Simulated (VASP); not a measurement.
# ZnH20Cl2O10 in VASP: further runs

The runs below take ZnH20Cl2O10 through single point, with PBE.

Everything below comes from runs of VASP 6.6.1. Logs are shortened: lines on timing, memory, paths and dates and some standing lists are left out, and cuts for length are marked.

## Step 1: The cell of the first run

The cell holds a disordered packing, 33 atoms: a = 6.906 Å, b = 6.906 Å, c = 6.906 Å, α = 90.00°, β = 90.00°, γ = 90.00°.

## Step 2: Single point, PBE

Input file INCAR:

```
PREC = Accurate ; ENCUT = 520
EDIFF = 1E-6 ; ISMEAR = -1
SIGMA = 0.05 ; LREAL = Auto
LASPH = T ; NELM = 120
ALGO = Normal ; ISIF = 2
LWAVE = F ; LCHARG = F
GGA = PE ; NBANDS = 75
GGA_COMPAT = F
```

Input file KPOINTS:

```
Automatic mesh
0
Gamma
  1 1 1
```

Input file POSCAR:

```
ZnH20Cl2O10
1.0
    6.9062330000      0.0000000000      0.0000000000
    0.0000000000      6.9062330000      0.0000000000
    0.0000000000      0.0000000000      6.9062330000
O H Zn Cl
10 20 1 2
Direct
    0.8635966959      0.0335494039      1.0357455360
    0.5882367421      0.3704624504      0.7850879054
   -0.0756852542      0.2234648035      0.3480623952
    0.7466588515      0.7060723263      0.4187087230
    0.4002181797      0.5214564872      0.5252067227
    0.0908889115      0.7216958941      0.2535680450
    0.5532248912      0.3310777380      0.2840622377
    0.0730354739      0.8523894285      0.7772544019
    0.1100889588      0.3187555358      0.6943872296
    0.9601471598      0.5205732271     -0.0122353242
    0.7421991120     -0.0332598104      1.0166758058
    0.9358647471     -0.0192869253      0.9213850735
    0.5614638255      0.4514907041      0.6624885086
    0.4926708960      0.2742450190      0.7828001169
   -0.0921920821      0.1338935423      0.2358014854
   -0.0250208761      0.3383465342      0.2700893526
    0.6367581285      0.7815403853      0.4711685806
    0.8416165513      0.8075748386      0.4250942591
    0.4508680782      0.4532427446      0.4049530330
    0.3429655501      0.6512957208      0.4856772136
    0.0051113248      0.8036942860      0.1556275324
    0.2101000647      0.8094137571      0.2832224166
    0.7010913185      0.3144261133      0.3379845424
    0.5109587238      0.1916674401      0.2914903103
    0.2091299265      0.8840275154      0.8144671632
    0.0890499930      0.8191296181      0.6300395599
    0.2012819434      0.3874760669      0.6258694139
    0.0095276253      0.2677002065      0.5946946765
    1.0210921062      0.4482617369     -0.1427551025
    1.0504279250      0.5478384526      0.1045866828
    0.6773446537      0.5290438362      0.0136832916
    0.4977243021      0.7663801670      1.0291717641
    0.3919937251     -0.0176796815      0.4657531827
```

Potentials or basis: VASP PAW PBE potentials, release 64 (O, H, Zn, Cl).

The run is started by

```sh
> cat potpaw_PBE.64/O/POTCAR potpaw_PBE.64/H/POTCAR potpaw_PBE.64/Zn/POTCAR potpaw_PBE.64/Cl/POTCAR > POTCAR
> mpirun -np 1 vasp_gam > vasp.out
```

OUTCAR:

```text
PREC = Accurate
   ENCUT = 520
   EDIFF = 1E-6
   ISMEAR = -1
   LREAL = Auto
   LASPH = T
   NELM = 120
   ISIF = 2
   GGA = PE

 ion  position               nearest neighbor table
   1  0.864  0.034  0.036-  11 0.97  12 1.00
   2  0.588  0.370  0.785-  14 0.94  13 1.03  31 2.02
   3  0.924  0.223  0.348-  15 1.00  16 1.02
   4  0.747  0.706  0.419-  18 0.96  17 0.99
   5  0.400  0.521  0.525-  19 1.02  20 1.02
   6  0.091  0.722  0.254-  22 1.04  21 1.06
   7  0.553  0.331  0.284-  24 1.01  23 1.09  19 1.38  31 2.47
   8  0.073  0.852  0.777-  25 1.00  26 1.05
   9  0.110  0.319  0.694-  27 0.92  28 1.04
  10  0.960  0.521  0.988-  30 1.04  29 1.11  31 1.96
  11  0.742  0.967  0.017-   1 0.97
  12  0.936  0.981  0.921-   1 1.00
  13  0.561  0.451  0.662-   2 1.03
  14  0.493  0.274  0.783-   2 0.94
  15  0.908  0.134  0.236-   3 1.00
  16  0.975  0.338  0.270-   3 1.02
  17  0.637  0.782  0.471-   4 0.99
  18  0.842  0.808  0.425-   4 0.96
  19  0.451  0.453  0.405-   5 1.02   7 1.38
  20  0.343  0.651  0.486-   5 1.02
  21  0.005  0.804  0.156-   6 1.06
  22  0.210  0.809  0.283-   6 1.04
  23  0.701  0.314  0.338-   7 1.09
  24  0.511  0.192  0.291-   7 1.01
  25  0.209  0.884  0.814-   8 1.00
  26  0.089  0.819  0.630-   8 1.05
  27  0.201  0.387  0.626-   9 0.92
  28  0.010  0.268  0.595-   9 1.04
  29  0.021  0.448  0.857-  10 1.11
  30  0.050  0.548  0.105-  10 1.04
  31  0.677  0.529  0.014-  10 1.96   2 2.02  32 2.06   7 2.47
  32  0.498  0.766  0.029-  31 2.06
  33  0.392  0.982  0.466-

  LATTYP: Found a simple cubic cell.
 ALAT       =     6.9062330000

  Lattice vectors:

 A1 = (   6.9062330000,   0.0000000000,   0.0000000000)
 A2 = (   0.0000000000,   6.9062330000,   0.0000000000)
 A3 = (   0.0000000000,   0.0000000000,   6.9062330000)

Analysis of symmetry for initial positions (statically):
=====================================================================
 Subroutine PRICEL returns:
 Original cell was already a primitive cell.

 Routine SETGRP: Setting up the symmetry group for a
 simple cubic supercell.

 Subroutine GETGRP returns: Found  1 space group operations
 (whereof  1 operations were pure point group operations)
 out of a pool of 48 trial point group operations.

The static configuration has the point symmetry C_1 .

Analysis of symmetry for dynamics (positions and initial velocities):
=====================================================================
 Subroutine PRICEL returns:
 Original cell was already a primitive cell.

 Routine SETGRP: Setting up the symmetry group for a
 simple cubic supercell.

 Subroutine GETGRP returns: Found  1 space group operations
 (whereof  1 operations were pure point group operations)
 out of a pool of 48 trial point group operations.

The dynamic configuration has the point symmetry C_1 .

 Subroutine INISYM returns: Found  1 space group operations
 (whereof  1 operations are pure point group operations),
 and found     1 'primitive' translations

----------------------------------------------------------------------------------------

                                     Primitive cell

  volume of cell :     329.4001

  direct lattice vectors                    reciprocal lattice vectors
     6.906233000  0.000000000  0.000000000     0.144796737  0.000000000  0.000000000
     0.000000000  6.906233000  0.000000000     0.000000000  0.144796737  0.000000000
     0.000000000  0.000000000  6.906233000     0.000000000  0.000000000  0.144796737

  length of vectors
     6.906233000  6.906233000  6.906233000     0.144796737  0.144796737  0.144796737

  position of ions in fractional coordinates (direct lattice)
     0.863596696  0.033549404  0.035745536
     0.588236742  0.370462450  0.785087905
     0.924314746  0.223464804  0.348062395
     0.746658852  0.706072326  0.418708723
     0.400218180  0.521456487  0.525206723
     0.090888912  0.721695894  0.253568045
[... 25 lines left out ...]
     0.497724302  0.766380167  0.029171764
     0.391993725  0.982320319  0.465753183

  ion indices of the primitive-cell ions
   primitive index   ion index
                 1           1
                 2           2
                 3           3
                 4           4
                 5           5
                 6           6
[... 25 lines left out ...]
                32          32
                33          33

----------------------------------------------------------------------------------------

 KPOINTS: Automatic mesh

Automatic generation of k-mesh.
 Grid dimensions read from file:
 generate k-points for:    1    1    1

 Generating k-lattice:

  Cartesian coordinates                     Fractional coordinates (reciprocal lattice)
     0.144796737  0.000000000  0.000000000     1.000000000  0.000000000  0.000000000
     0.000000000  0.144796737  0.000000000     0.000000000  1.000000000  0.000000000
     0.000000000  0.000000000  0.144796737     0.000000000  0.000000000  1.000000000

  Length of vectors
     0.144796737  0.144796737  0.144796737

  Shift w.r.t. Gamma in fractional coordinates (k-lattice)
     0.000000000  0.000000000  0.000000000

 Subroutine IBZKPT returns following result:
 ===========================================

 Found      1 irreducible k-points:

 Following reciprocal coordinates:
            Coordinates               Weight
  0.000000  0.000000  0.000000      1.000000
   k-points           NKPTS =      1   k-points in BZ     NKDIM =      1   number of bands    NBANDS=     75
   number of dos      NEDOS =    301   number of ions     NIONS =     33
   total plane-waves  NPLWV = 157464
   dimension x,y,z NGX =    54 NGY =   54 NGZ =   54
   dimension x,y,z NGXF=   108 NGYF=  108 NGZF=  108
   ions per type =              10  20   1   2
   NGX,Y,Z   is equivalent  to a cutoff of  13.00, 13.00, 13.00 a.u.
   NGXF,Y,Z  is equivalent  to a cutoff of  26.00, 26.00, 26.00 a.u.
 SYSTEM =  unknown system
   PREC   = accura    normal or accurate (medium, high low for compatibility)
   ISTART =      0    job   : 0-new  1-cont  2-samecut
   ICHARG =      2    charge: 1-file 2-atom 10-const
   ISPIN  =      1    spin polarized calculation?
   LNONCOLLINEAR =      F non collinear calculations
   LSORBIT =      F    spin-orbit coupling
   LASPH  =      T    aspherical Exc in radial PAW
   ENCUT  =  520.0 eV  38.22 Ry    6.18 a.u.  12.84 12.84 12.84*2*pi/ulx,y,z
   NELM   =    120;   NELMIN=  2; NELMDL= -5     # of ELM steps
   EDIFF  = 0.1E-05   stopping-criterion for ELM
   LREAL  =      T    real-space projection
   EDIFFG = 0.1E-04   stopping-criterion for IOM
   NSW    =      0    number of steps for IOM
   IBRION =     -1    ionic relax: 0-MD 1-quasi-New 2-CG
   NFREE  =      0    steps in history (QN), initial steepest desc. (CG)
   ISIF   =      2    stress and relaxation
   ISYM   =      2    0-nonsym 1-usesym 2-fastsym
   POTIM  = 0.5000    time-step for ionic-motion
   TEBEG  =    0.0;   TEEND  =   0.0 temperature during run
   PSTRESS=    0.0 pullay stress
   NELECT =     106.0000    total number of electrons
   NUPDOWN=      -1.0000    fix difference up-down
   EMIN   =  10.00;   EMAX   =-10.00  energy-range for DOS
   EFERMI =   0.00;   METHOD = LEGACY
   ISMEAR =    -1;   SIGMA  =   0.05  broadening in eV -4-tet -1-fermi 0-gaus
   EFERMI_NEDOS =   21; number of points for ismear=-14 and -15
   IALGO  =     38    algorithm
   IMIX   =      4    mixing-type and parameters
     AMIX     =   0.40;   BMIX     =  1.00
     AMIX_MAG =   1.60;   BMIX_MAG =  1.00
  volume/ion in A,a.u.               =       9.98        67.36
  Fermi-wavevector in a.u.,A,eV,Ry     =   1.121852  2.119993 17.123638  1.258552
  Thomas-Fermi vector in A             =   2.258508
   LORBIT       =      0    0 simple, 1 ext, 2 COOP (PROOUT), +10 PAW based schemes
   GGA     = PE    functional components
   LHFCALC =     F    Hartree Fock is set to
   AEXX    =    0.0000 exact exchange contribution
   IVDW    =     0    specifies the selected vdW correction
   LEPSILON=     F    determine dielectric tensor
   LRPA    =     F    only Hartree local field effects (RPA)
 non-spin polarized calculation
  energy-cutoff  :      520.00
  volume of cell :      329.40
 maximum number of plane-waves:      4415
 NGX is ok and might be reduce to    50

 number of electron     106.0000006 magnetization

 Free energy of the ion-electron system (eV)
  ---------------------------------------------------
  ext. energy  EPLUGINS =         0.00000000
  ---------------------------------------------------
  free energy    TOTEN  =      -151.58811652 eV

  energy without entropy =     -151.58811652  energy(sigma->0) =     -151.58811652

 E-fermi :  -0.6402     XC(G=0):  -7.6789

 val. band max:       -1.8301715925   @ k =   0.0000   0.0000   0.0000
 cond. band min:       1.7975776423   @ k =   0.0000   0.0000   0.0000
 fundamental gap:      3.6277492348
 Fermi energy:        -0.6402035227

 k-point     1 :       0.0000    0.0000    0.0000
  band No.  band energies     occupation
      1     -21.9148      2.00000
      2     -21.7203      2.00000
      3     -21.3785      2.00000
      4     -21.1512      2.00000
      5     -21.1209      2.00000
      6     -20.8571      2.00000
[... 57 lines left out ...]
     64       6.7406      0.00000
     65       7.1352      0.00000
 [bands above 65 left out]

------------------------ aborting loop because EDIFF is reached ----------------------------------------

  FORCE on cell =-STRESS in cart. coord.  units (eV):
  Direction    XX          YY          ZZ          XY          YZ          ZX
  --------------------------------------------------------------------------------------
  -------------------------------------------------------------------------------------
  Total        3.6260556      4.6665286     -2.5946439      1.1655532      0.0122671     -5.0945875
  in kB       17.6368637     22.6976467    -12.6201543      5.6691637      0.0596663    -24.7796936
  external PRESSURE =       9.2381187 kB  Pullay stress =       0.0000000 kB

 VOLUME and BASIS-vectors are now :
 -----------------------------------------------------------------------------
  energy-cutoff  :      520.00
  volume of cell :      329.40
      direct lattice vectors                 reciprocal lattice vectors
     6.906233000  0.000000000  0.000000000     0.144796737  0.000000000  0.000000000
     0.000000000  6.906233000  0.000000000     0.000000000  0.144796737  0.000000000
     0.000000000  0.000000000  6.906233000     0.000000000  0.000000000  0.144796737

 POSITION                                       TOTAL-FORCE (eV/Angst)
 -----------------------------------------------------------------------------------
      5.96420      0.23170      0.24687         0.644159     -0.298762     -0.424677
      4.06250      2.55850      5.42200         2.104159      1.294148     -0.342450
      6.38353      1.54330      2.40380         0.266871      2.114557     -0.846277
      5.15660      4.87630      2.89170        -0.506337      0.146740      0.628002
      2.76400      3.60130      3.62720        -1.686326      1.908702     -0.084837
      0.62770      4.98420      1.75120         0.015859      2.330937     -1.055577
[... 25 lines left out ...]
      3.43740      5.29280      0.20147        -0.971995      1.436186     -0.201492
      2.70720      6.78413      3.21660        -0.189406     -0.131478     -0.015946
 -----------------------------------------------------------------------------------
    total drift:                                0.021973     -0.006051      0.013352

  FREE ENERGIE OF THE ION-ELECTRON SYSTEM (eV)
  ---------------------------------------------------
  free  energy   TOTEN  =      -151.5881165174 eV

  energy  without entropy=     -151.5881165173  energy(sigma->0) =     -151.58811652
```

Run time: 69 s. Hardware: 1 thread of Intel Xeon (Emerald Rapids), shared host; peak memory 0.38 GiB.

Results:

```yaml
Free_energy: -151.5881 eV
Pressure: 0.9 GPa
Largest_force: 5.205 eV/Å
Band_gap_on_the_k_mesh: 3.63 eV
```

Forces in eV/Å, atoms in the order of the input:
```
O    0.644 -0.299 -0.425
O    2.104  1.294 -0.342
O    0.267  2.115 -0.846
O   -0.506  0.147  0.628
O   -1.686  1.909 -0.085
O    0.016  2.331 -1.056
O    3.248 -0.882 -0.805
O    1.264 -0.397 -2.373
O   -4.489 -2.186  1.471
O    0.359 -1.491 -0.544
H   -1.134 -0.312  0.358
H    0.453  0.350 -0.091
H   -0.520 -0.031  0.869
H   -1.378 -1.475  0.128
H   -0.074 -0.573 -0.179
H   -0.335 -1.166  1.239
H   -0.453 -0.406 -0.298
H    0.954  0.010 -0.286
H   -0.123  0.032  0.028
H    1.099 -1.271  0.600
H    1.582 -0.994  1.841
H   -1.230 -0.834 -0.388
H   -1.883  0.013 -0.690
H   -0.357  0.309  0.128
H   -0.803 -0.225 -0.371
H   -0.325  0.835  2.632
H    2.694  2.033 -2.134
H    1.642  0.650  1.224
H   -0.281  0.284  1.405
H   -0.424  0.397 -1.354
Zn   0.837 -1.470 -0.066
Cl  -0.972  1.436 -0.201
Cl  -0.189 -0.131 -0.016
```

Stress tensor (GPa, compression positive):
```
 1.76  0.57 -2.48
 0.57  2.27  0.01
-2.48  0.01 -1.26
```

Caveat: the k points lie up to 0.91 Å⁻¹ apart; the atoms stand as in a frame of molecular dynamics.

## Step 3: Single point, PBE

Input file INCAR:

```
PREC = Accurate ; ENCUT = 520
EDIFF = 1E-6 ; ISMEAR = -1
SIGMA = 0.05 ; LREAL = Auto
LASPH = True ; NELM = 120
ALGO = Normal ; ISIF = 2
LWAVE = False ; LCHARG = False
GGA = PE ; NBANDS = 75
GGA_COMPAT = False
```

KPOINTS is that of step 2.

Input file POSCAR:

```
ZnH20Cl2O10
1.0
    6.9062330000      0.0000000000      0.0000000000
    0.0000000000      6.9062330000      0.0000000000
    0.0000000000      0.0000000000      6.9062330000
O H Zn Cl
10 20 1 2
Direct
    0.8974356932      0.0619295642      0.9268439104
    0.6298658038      0.4078200084      0.8419061448
    0.0702408969      0.1715551734      0.3515519966
    0.7097212040      0.7330624379      0.4377639735
    0.3988860497      0.5677624835      0.5727290116
    0.1613470035      0.8298156173      0.2068566178
    0.7176271058      0.2940966515      0.2892314812
    0.0597576132      0.8269341622      0.6429988678
    0.0131765030      0.3934416925      0.7639186225
    0.9911481411      0.5140718536      0.1205432831
    0.8623804033     -0.0201557057      0.8161033663
    1.0182685699     -0.0024325852      0.9513869573
    0.5443198919      0.4691414263      0.7345828037
    0.6226983654      0.2647897921      0.8266156094
    0.1936945944      0.2535390856      0.3573149067
    0.0963187891      0.0730065145      0.4490581189
    0.6723781257      0.8606718018      0.5062383502
    0.7682625246      0.7803530521      0.3208261291
    0.5246420154      0.6072195942      0.5026473911
    0.3648588167      0.6622423541      0.6648486954
    0.1233812992      0.9686032892      0.1933326026
    0.2905780908      0.8314373407      0.1387297533
    0.8460183721      0.2854812457      0.3543610533
    0.6170223333      0.2204964704      0.3747194744
    0.1633886375      0.8245305364      0.5444791683
   -0.0124380397      0.7012940340      0.6583328422
    0.1651261983      0.3990308465      0.7231583412
   -0.0133212998      0.2431716393      0.7904164253
    1.0127228548      0.4814925879     -0.0121484462
    1.0557419653      0.6493264852      0.1502700532
    0.7090117000      0.5089605288      0.0987368946
    0.5642728822      0.7855367753      0.9943047100
    0.4474363955      0.1452021674      0.5836466855
```

Potentials or basis: VASP PAW PBE potentials, release 64 (O, H, Zn, Cl).

The run is started by

```sh
> cat potpaw_PBE.64/O/POTCAR potpaw_PBE.64/H/POTCAR potpaw_PBE.64/Zn/POTCAR potpaw_PBE.64/Cl/POTCAR > POTCAR
> mpirun -np 1 vasp_gam > vasp.out
```

Wall time 1.9 min (1 thread of Intel Xeon 8481C, shared host); peak memory 0.38 GiB.

The run converged. Its results:

```
Free energy            : -151.6139 eV
Pressure               : 1.0 GPa
Largest force          : 4.030 eV/Å
Band gap on the k mesh : 3.69 eV
```

Forces in eV/Å, atoms in the order of the input:
```
O   -0.202  0.040 -0.949
O   -0.305 -0.872 -0.230
O    1.557  1.080 -0.251
O   -0.413  1.653  1.677
O    1.170 -1.273 -1.260
O    1.027  0.741 -0.890
O   -1.032 -0.363  0.602
O   -0.282 -0.275  0.521
O    3.654 -1.473 -0.851
O    0.266  1.795  2.290
H   -0.455  0.162  0.058
H    0.870 -0.192  0.437
H    0.355 -0.677  0.901
H   -0.194  0.891 -0.337
H   -1.530 -0.965  0.144
H   -0.039  0.151  0.379
H    0.146 -1.449 -0.824
H    0.173  0.277 -0.681
H   -1.228  0.203  0.499
H   -0.152  1.641  1.000
H   -0.278 -0.281  0.722
H   -0.237 -0.518  0.401
H   -0.076 -0.212 -0.399
H    0.576  0.917 -0.431
H   -0.679 -0.817  0.300
H    1.053  0.804 -0.890
H   -3.294 -0.413  0.651
H    0.225  2.263  0.016
H    0.814 -0.687 -2.306
H   -0.407 -0.948 -0.277
Zn  -0.829 -0.132 -0.175
Cl  -0.380  0.209  0.449
Cl   0.128 -1.278 -0.298
```

Stress tensor (GPa, compression positive):
```
-0.51 -0.84  0.95
-0.84  1.04  2.14
 0.95  2.14  2.43
```

Levels at points of the mesh, in eV from the valence-band top:
```tsv
k point	band 50	band 51	band 52	band 53	band 54	band 55	band 56	band 57
(0.00, 0.00, 0.00)	-0.49	-0.43	-0.29	0.00	3.69	5.99	6.48	7.00
```

Caveat: the k points lie up to 0.91 Å⁻¹ apart.
